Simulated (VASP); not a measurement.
# GdAgO2 (R-3m) in VASP: a series of runs

GdAgO2 is run at these levels: PBE+U; tasks: single point.

Everything below comes from runs of VASP 6.6.1. Logs are shortened: lines on timing, memory, paths and dates and some standing lists are left out, and cuts for length are marked.

## 1. The cell of the first run

It takes space group R-3m (No. 166, trigonal). The conventional cell has a = 3.397 Å, b = 3.397 Å, c = 18.498 Å, α = 90.00°, β = 90.00°, γ = 120.00°. Within 3.7 Å of Ag (site symmetry -3m) lie 6 O at 2.70 Å and 6 Ag at 3.40 Å and 6 Gd at 3.65 Å. Gd (site symmetry -3m) has 6 O at 2.32 Å within 3.1 Å. O (site symmetry 3m) has 3 Gd at 2.32 Å and 3 Ag at 2.70 Å and 3 O at 3.15 Å within 3.2 Å.

## 2. Single point, PBE+U, collinear spin, ferromagnetic start

INCAR reads:

```
SYSTEM = GdAgO2
PREC = Accurate
ENCUT = 520
EDIFF = 1E-6
ISMEAR = 0
SIGMA = 0.05
LREAL = .False.
LASPH = .True.
NELM = 150
ALGO = Normal
ISIF = 2
LWAVE = .False.
LCHARG = .False.
ISPIN = 2
MAGMOM = 0 7.51 -0.01 -0.01
LORBIT = 11
LMAXMIX = 6
LDAU = .True.
LDAUTYPE = 2
LDAUL = -1 3 -1
LDAUU = 0 3 0
LDAUJ = 0 0 0
LDAUPRINT = 1
GGA = PE
NBANDS = 32
```

KPOINTS reads:

```
regular mesh
0
Gamma
  7 7 7
  0 0 0
```

POSCAR reads:

```
GdAgO2
1.0
    1.6984692100      0.9806116600      6.1660913600
   -1.6984692100      0.9806116600      6.1660913600
    0.0000000000     -1.9612233100      6.1660913600
Ag Gd O
1 1 2
Direct
    0.5000000000      0.5000000000      0.5000000000
    0.0000000000      0.0000000000      0.0000000000
    0.2667000000      0.2667000000      0.2667000000
    0.7333000000      0.7333000000      0.7333000000
```

Potentials or basis: VASP PAW PBE potentials, release 64 (Ag, Gd, O).

The run is started by

```bash
$ cat potpaw_PBE.64/Ag/POTCAR potpaw_PBE.64/Gd/POTCAR potpaw_PBE.64/O/POTCAR > POTCAR
$ mpirun -np 1 vasp_std > vasp.out
```

OUTCAR:

```text
SYSTEM = GdAgO2
   PREC = Accurate
   ENCUT = 520
   EDIFF = 1E-6
   ISMEAR = 0
   LREAL = .False.
   LASPH = .True.
   NELM = 150
   ISIF = 2
   ISPIN = 2
   LORBIT = 11
   GGA = PE

 ion  position               nearest neighbor table
   1  0.500  0.500  0.500-   3 2.70   3 2.70   4 2.70   4 2.70   3 2.70   4 2.70
   2  0.000  0.000  0.000-   4 2.32   4 2.32   3 2.32   3 2.32   4 2.32   3 2.32
   3  0.267  0.267  0.267-   2 2.32   2 2.32   2 2.32   1 2.70   1 2.70   1 2.70
   4  0.733  0.733  0.733-   2 2.32   2 2.32   2 2.32   1 2.70   1 2.70   1 2.70

  LATTYP: Found a trigonal (rhomboedric) cell.
 ALAT       =     6.4704775361
 COS(alpha) =     0.8621925535

  Lattice vectors:

 A1 = (   1.6984692100,   0.9806116600,   6.1660913600)
 A2 = (  -1.6984692100,   0.9806116600,   6.1660913600)
 A3 = (   0.0000000000,  -1.9612233100,   6.1660913600)

Analysis of symmetry for initial positions (statically):
=====================================================================
 Subroutine PRICEL returns:
 Original cell was already a primitive cell.

 Routine SETGRP: Setting up the symmetry group for a
 trigonal (rhombohedral) supercell.

 Subroutine GETGRP returns: Found 12 space group operations
 (whereof 12 operations were pure point group operations)
 out of a pool of 12 trial point group operations.

The static configuration has the point symmetry D_3d.

Analysis of symmetry for dynamics (positions and initial velocities):
=====================================================================
 Subroutine PRICEL returns:
 Original cell was already a primitive cell.

 Routine SETGRP: Setting up the symmetry group for a
 trigonal (rhombohedral) supercell.

 Subroutine GETGRP returns: Found 12 space group operations
 (whereof 12 operations were pure point group operations)
 out of a pool of 12 trial point group operations.

The dynamic configuration has the point symmetry D_3d.

Analysis of structural, dynamic, and magnetic symmetry:
=====================================================================
 Subroutine PRICEL returns:
 Original cell was already a primitive cell.

 Routine SETGRP: Setting up the symmetry group for a
 trigonal (rhombohedral) supercell.

 Subroutine GETGRP returns: Found 12 space group operations
 (whereof 12 operations were pure point group operations)
 out of a pool of 12 trial point group operations.

The overall configuration has the point symmetry D_3d.

 Subroutine INISYM returns: Found 12 space group operations
 (whereof 12 operations are pure point group operations),
 and found     1 'primitive' translations

----------------------------------------------------------------------------------------

                                     Primitive cell

  volume of cell :      61.6192

  direct lattice vectors                    reciprocal lattice vectors
     1.698469210  0.980611660  6.166091360     0.294382728  0.169961947  0.054059097
    -1.698469210  0.980611660  6.166091360    -0.294382728  0.169961947  0.054059097
     0.000000000 -1.961223310  6.166091360     0.000000000 -0.339923895  0.054059098

  length of vectors
     6.470477536  6.470477536  6.470477535     0.344195642  0.344195642  0.344195642

  position of ions in fractional coordinates (direct lattice)
     0.500000000  0.500000000  0.500000000
     0.000000000  0.000000000  0.000000000
     0.266700000  0.266700000  0.266700000
     0.733300000  0.733300000  0.733300000

[... 83 lines left out ...]
   NFREE  =      0    steps in history (QN), initial steepest desc. (CG)
   ISIF   =      2    stress and relaxation
   ISYM   =      2    0-nonsym 1-usesym 2-fastsym
   POTIM  = 0.5000    time-step for ionic-motion
   TEBEG  =    0.0;   TEEND  =   0.0 temperature during run
   PSTRESS=    0.0 pullay stress
   NELECT =      41.0000    total number of electrons
   NUPDOWN=      -1.0000    fix difference up-down
   EMIN   =  10.00;   EMAX   =-10.00  energy-range for DOS
   EFERMI =   0.00;   METHOD = LEGACY
   ISMEAR =     0;   SIGMA  =   0.05  broadening in eV -4-tet -1-fermi 0-gaus
   EFERMI_NEDOS =   21; number of points for ismear=-14 and -15
   IALGO  =     38    algorithm
   IMIX   =      4    mixing-type and parameters
     AMIX     =   0.40;   BMIX     =  1.00
     AMIX_MAG =   1.60;   BMIX_MAG =  1.00
  volume/ion in A,a.u.               =      15.40       103.96
  Fermi-wavevector in a.u.,A,eV,Ry     =   1.429215  2.700824 27.792003  2.042655
  Thomas-Fermi vector in A             =   2.549192
   LORBIT       =     11    0 simple, 1 ext, 2 COOP (PROOUT), +10 PAW based schemes
 LDA+U is selected, type is set to LDAUTYPE =  2
   angular momentum for each species LDAUL =    -1    3   -1
   U (eV)           for each species LDAUU =   0.0  3.0  0.0
   J (eV)           for each species LDAUJ =   0.0  0.0  0.0
   GGA     = PE    functional components
   LHFCALC =     F    Hartree Fock is set to
   AEXX    =    0.0000 exact exchange contribution
   IVDW    =     0    specifies the selected vdW correction
   LEPSILON=     F    determine dielectric tensor
   LRPA    =     F    only Hartree local field effects (RPA)
 spin polarized calculation
 Gauss-broadening in eV      SIGMA  =   0.05
  energy-cutoff  :      520.00
  volume of cell :       61.62
 maximum number of plane-waves:      1682
   NGX = 25   NGY = 25   NGZ = 25

atom =   2  type =  2  l = 3

 onsite density matrix

spin component  1

  0.9935  0.0000  0.0000 -0.0050 -0.0000  0.0000  0.0000
  0.0000  0.9947  0.0000  0.0000  0.0008 -0.0000 -0.0000
  0.0000  0.0000  0.9914  0.0000  0.0000  0.0008  0.0000
 -0.0050  0.0000  0.0000  0.9924 -0.0000  0.0000 -0.0000
 -0.0000  0.0008  0.0000 -0.0000  0.9914  0.0000  0.0000
  0.0000 -0.0000  0.0008  0.0000  0.0000  0.9947 -0.0000
  0.0000 -0.0000  0.0000 -0.0000  0.0000 -0.0000  0.9909

spin component  2

  0.0163 -0.0000  0.0000 -0.0131 -0.0000  0.0000  0.0000
 -0.0000  0.0181  0.0000  0.0000  0.0039 -0.0000 -0.0000
  0.0000  0.0000  0.0077  0.0000  0.0000  0.0039  0.0000
 -0.0131  0.0000  0.0000  0.0113  0.0000  0.0000  0.0000
 -0.0000  0.0039  0.0000  0.0000  0.0077 -0.0000  0.0000
  0.0000 -0.0000  0.0039  0.0000 -0.0000  0.0181 -0.0000
  0.0000 -0.0000  0.0000  0.0000  0.0000 -0.0000  0.0084

 occupancies and eigenvectors

  o =  0.0005  v =  0.0000  0.0000  0.0000  0.0000  0.0000  0.0000  0.0000  0.6381 -0.0000  0.0000  0.7700  0.0000 -0.0000 -0.0000      0.0000  0.0000  0.0000  0.0000  0.0000  0.0000  0.0000  0.0000  0.0000  0.0000  0.0000  0.0000  0.0000  0.0000
  o =  0.0064  v =  0.0000  0.0000  0.0000  0.0000  0.0000  0.0000  0.0000  0.0000  0.3162  0.0000  0.0000 -0.9487 -0.0000  0.0000      0.0000  0.0000  0.0000  0.0000  0.0000  0.0000  0.0000  0.0000  0.0000  0.0000  0.0000  0.0000  0.0000  0.0000
  o =  0.0064  v =  0.0000  0.0000  0.0000  0.0000  0.0000  0.0000  0.0000 -0.0000 -0.0000  0.9487 -0.0000  0.0000 -0.3162 -0.0000      0.0000  0.0000  0.0000  0.0000  0.0000  0.0000  0.0000  0.0000  0.0000  0.0000  0.0000  0.0000  0.0000  0.0000
  o =  0.0084  v =  0.0000  0.0000  0.0000  0.0000  0.0000  0.0000  0.0000 -0.0000 -0.0000  0.0000 -0.0000  0.0000 -0.0000  1.0000      0.0000  0.0000  0.0000  0.0000  0.0000  0.0000  0.0000  0.0000  0.0000  0.0000  0.0000  0.0000  0.0000  0.0000
  o =  0.0194  v =  0.0000  0.0000  0.0000  0.0000  0.0000  0.0000  0.0000  0.0000  0.0000  0.3162 -0.0000  0.0000  0.9487 -0.0000      0.0000  0.0000  0.0000  0.0000  0.0000  0.0000  0.0000  0.0000  0.0000  0.0000  0.0000  0.0000  0.0000  0.0000
  o =  0.0194  v =  0.0000  0.0000  0.0000  0.0000  0.0000  0.0000  0.0000  0.0000 -0.9487  0.0000 -0.0000 -0.3162  0.0000  0.0000      0.0000  0.0000  0.0000  0.0000  0.0000  0.0000  0.0000  0.0000  0.0000  0.0000  0.0000  0.0000  0.0000  0.0000
  o =  0.0272  v =  0.0000  0.0000  0.0000  0.0000  0.0000  0.0000  0.0000 -0.7700  0.0000  0.0000  0.6381  0.0000  0.0000 -0.0000      0.0000  0.0000  0.0000  0.0000  0.0000  0.0000  0.0000  0.0000  0.0000  0.0000  0.0000  0.0000  0.0000  0.0000
  o =  0.9879  v = -0.6646 -0.0000  0.0000 -0.7472  0.0000  0.0000 -0.0000  0.0000  0.0000  0.0000  0.0000  0.0000  0.0000  0.0000      0.0000  0.0000  0.0000  0.0000  0.0000  0.0000  0.0000  0.0000  0.0000  0.0000  0.0000  0.0000  0.0000  0.0000
  o =  0.9909  v = -0.0000  0.0000 -0.0000 -0.0000 -0.0000  0.0000  1.0000  0.0000  0.0000  0.0000  0.0000  0.0000  0.0000  0.0000      0.0000  0.0000  0.0000  0.0000  0.0000  0.0000  0.0000  0.0000  0.0000  0.0000  0.0000  0.0000  0.0000  0.0000
  o =  0.9912  v =  0.0000 -0.2316 -0.0000 -0.0000  0.9728  0.0000  0.0000  0.0000  0.0000  0.0000  0.0000  0.0000  0.0000  0.0000      0.0000  0.0000  0.0000  0.0000  0.0000  0.0000  0.0000  0.0000  0.0000  0.0000  0.0000  0.0000  0.0000  0.0000
  o =  0.9912  v =  0.0000 -0.0000  0.9728  0.0000  0.0000 -0.2316  0.0000  0.0000  0.0000  0.0000  0.0000  0.0000  0.0000  0.0000      0.0000  0.0000  0.0000  0.0000  0.0000  0.0000  0.0000  0.0000  0.0000  0.0000  0.0000  0.0000  0.0000  0.0000
  o =  0.9949  v = -0.0000  0.0000 -0.2316 -0.0000  0.0000 -0.9728 -0.0000  0.0000  0.0000  0.0000  0.0000  0.0000  0.0000  0.0000      0.0000  0.0000  0.0000  0.0000  0.0000  0.0000  0.0000  0.0000  0.0000  0.0000  0.0000  0.0000  0.0000  0.0000
  o =  0.9949  v = -0.0000  0.9728  0.0000  0.0000  0.2316  0.0000 -0.0000  0.0000  0.0000  0.0000  0.0000  0.0000  0.0000  0.0000      0.0000  0.0000  0.0000  0.0000  0.0000  0.0000  0.0000  0.0000  0.0000  0.0000  0.0000  0.0000  0.0000  0.0000
  o =  0.9980  v = -0.7472 -0.0000 -0.0000  0.6646 -0.0000  0.0000  0.0000  0.0000  0.0000  0.0000  0.0000  0.0000  0.0000  0.0000      0.0000  0.0000  0.0000  0.0000  0.0000  0.0000  0.0000  0.0000  0.0000  0.0000  0.0000  0.0000  0.0000  0.0000

 number of electron      41.0000005 magnetization       7.0000071

 Free energy of the ion-electron system (eV)
  ---------------------------------------------------
  ext. energy  EPLUGINS =         0.00000000
  ---------------------------------------------------
  free energy    TOTEN  =       -32.10771532 eV

  energy without entropy =      -32.10771532  energy(sigma->0) =      -32.10771532

 E-fermi :   3.2417     XC(G=0): -10.9942

 val. band max:        2.9613645939   @ k =   0.2857   0.2857  -0.0000
 cond. band min:       3.8810207301   @ k =   0.0000   0.0000   0.0000
 fundamental gap:      0.9196561363
 Fermi energy:         3.2417069849

 spin component 1

 k-point     1 :       0.0000    0.0000    0.0000
  band No.  band energies     occupation
      1     -39.8322      1.00000
      2     -17.9028      1.00000
      3     -16.8380      1.00000
      4     -16.8380      1.00000
      5     -13.5671      1.00000
      6     -12.1834      1.00000
[... 1673 lines left out ...]
     31      13.5617      0.00000
     32      14.1100      0.00000

 [... further k-points ...]

------------------------ aborting loop because EDIFF is reached ----------------------------------------

  FORCE on cell =-STRESS in cart. coord.  units (eV):
  Direction    XX          YY          ZZ          XY          YZ          ZX
  --------------------------------------------------------------------------------------
  -------------------------------------------------------------------------------------
  Total        2.4855304      2.4855304     -2.8764581      0.0000000     -0.0000000      0.0000000
  in kB       64.6269606     64.6269607    -74.7915782      0.0000000     -0.0000000      0.0000000
  external PRESSURE =      18.1541144 kB  Pullay stress =       0.0000000 kB

 VOLUME and BASIS-vectors are now :
 -----------------------------------------------------------------------------
  energy-cutoff  :      520.00
  volume of cell :       61.62
      direct lattice vectors                 reciprocal lattice vectors
     1.698469210  0.980611660  6.166091360     0.294382728  0.169961947  0.054059097
    -1.698469210  0.980611660  6.166091360    -0.294382728  0.169961947  0.054059097
     0.000000000 -1.961223310  6.166091360     0.000000000 -0.339923895  0.054059098

 POSITION                                       TOTAL-FORCE (eV/Angst)
 -----------------------------------------------------------------------------------
      0.00000      0.00000      9.24914         0.000000      0.000000      0.000000
      0.00000      0.00000      0.00000        -0.000000      0.000000      0.000000
      0.00000      0.00000      4.93349        -0.000000      0.000000      0.199802
      0.00000      0.00000     13.56478        -0.000000     -0.000000     -0.199802
 -----------------------------------------------------------------------------------
    total drift:                                0.000000      0.000000     -0.000000

  FREE ENERGIE OF THE ION-ELECTRON SYSTEM (eV)
  ---------------------------------------------------
  free  energy   TOTEN  =       -32.1077153225 eV

  energy  without entropy=      -32.1077153225  energy(sigma->0) =      -32.10771532

 total charge

# of ion       s       p       d       f       tot
--------------------------------------------------
    1        0.176   0.115   9.354   0.000   9.645
    2        2.035   5.682   0.500   7.027  15.244
    3        1.566   3.405   0.000   0.000   4.971
    4        1.566   3.405   0.000   0.000   4.971
--------------------------------------------------
tot          5.344  12.606   9.854   7.027  34.831

 magnetization (x)

# of ion       s       p       d       f       tot
--------------------------------------------------
    1        0.001  -0.000   0.002   0.000   0.003
    2       -0.006  -0.084   0.041   6.857   6.808
    3       -0.001  -0.014   0.000   0.000  -0.015
    4       -0.001  -0.014   0.000   0.000  -0.015
--------------------------------------------------
tot         -0.007  -0.113   0.043   6.857   6.780
```

Wall time 25 min (1 thread of Oxide Virtual Turin-like, shared host); peak memory 0.49 GiB.

What came out:

```
Free energy                                           : -32.1077 eV
Pressure                                              : 1.8 GPa
Largest force                                         : 0.200 eV/Å
Band gap on the k mesh                                : 0.92 eV (least direct gap 1.43 eV)
Net moment                                            : 7.00 μB per cell
Site moments                                          : Ag +0.00; Gd +6.81; O -0.01 μB
Valence electrons inside the program's atomic spheres : Ag 9.64; Gd 15.24; O 4.97
```

Forces in eV/Å, atoms in the order of the input:
```
Ag   0.000  0.000  0.000
Gd   0.000  0.000  0.000
O    0.000  0.000  0.200
O    0.000  0.000 -0.200
```

Stress tensor (GPa, compression positive):
```
 6.46  0.00  0.00
 0.00  6.46  0.00
 0.00  0.00 -7.48
```

Eigenvalues of the final occupation matrices:
```
    site  spin  trace                         eigenvalues
site 2 f     1   6.95  0.99 0.99 0.99 0.99 0.99 0.99 1.00
site 2 f     2   0.09  0.00 0.01 0.01 0.01 0.02 0.02 0.03
```

Caveat: the stress differs along the axes, from -7 to 6 GPa; spin-orbit coupling is left out, which moves the levels of the heavy elements; a cell with one magnetic atom can't hold antiferromagnetic order, which such compounds often take.

(Part 1 of 2 ends here.)
